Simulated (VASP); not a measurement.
A run of VASP 6.6.1:

INCAR

```
PREC     = Accurate       # precision mode
ENCUT    = 520            # plane-wave cutoff, eV
EDIFF    = 1E-6           # SCF threshold, eV
ISMEAR   = 0              # smearing method
SIGMA    = 0.05           # smearing width, eV
LREAL    = F              # projectors in reciprocal space
LASPH    = T              # aspherical terms in the spheres
NELM     = 80             # most SCF steps
ALGO     = Normal         # electronic algorithm
ISIF     = 2              # what is computed and relaxed
LWAVE    = F              # write WAVECAR
LCHARG   = T              # write CHGCAR
LDIPOL   = T            
IDIPOL   = 3            
DIPOL    = 0.5 0.5 0.398
GGA      = PE             # functional
IVDW     = 12             # dispersion correction
LELF     = T              # ELF
LVHAR    = T            
LVACPOTAV= T            
NBANDS   = 35             # bands
```

Contents of KPOINTS:

```
Automatic mesh
0
Gamma
  9 9 1
```

File POSCAR:

```
Te2Mo
1.0
    3.5038817216      0.0000000000      0.0000000000
   -1.7519408608      3.0344505828      0.0000000000
    0.0000000000      0.0000000000     24.7677194079
Te Mo
4 2
Direct
    0.3333333333      0.6666666667      0.1816881048
    0.3333333333      0.6666666667      0.3284056788
    0.5000000000      1.3333333333      0.4668923898
    0.5000000000      1.3333333333      0.6136099637
    0.6666666667      0.3333333333      0.2550468918
    0.1666666667      1.6666666667      0.5402511768
```

Potentials or basis: VASP PAW PBE potentials, release 64 (Te, Mo_sv).

The run is started by

```console
$ cat potpaw_PBE.64/Te/POTCAR potpaw_PBE.64/Mo_sv/POTCAR > POTCAR
$ mpirun -np 1 vasp_std > vasp.out
```

Hardware: 1 thread of Intel(R) Xeon(R) 6975P-C (Granite Rapids), on a shared host.

**Question.** How long does it take, and how much memory?

**Answer.** Run time: 5.9 min on 1 thread of Intel(R) Xeon(R) 6975P-C (Granite Rapids), on a shared host, peak memory 0.56 GiB. Counts: scf iterations 24, k points 41.
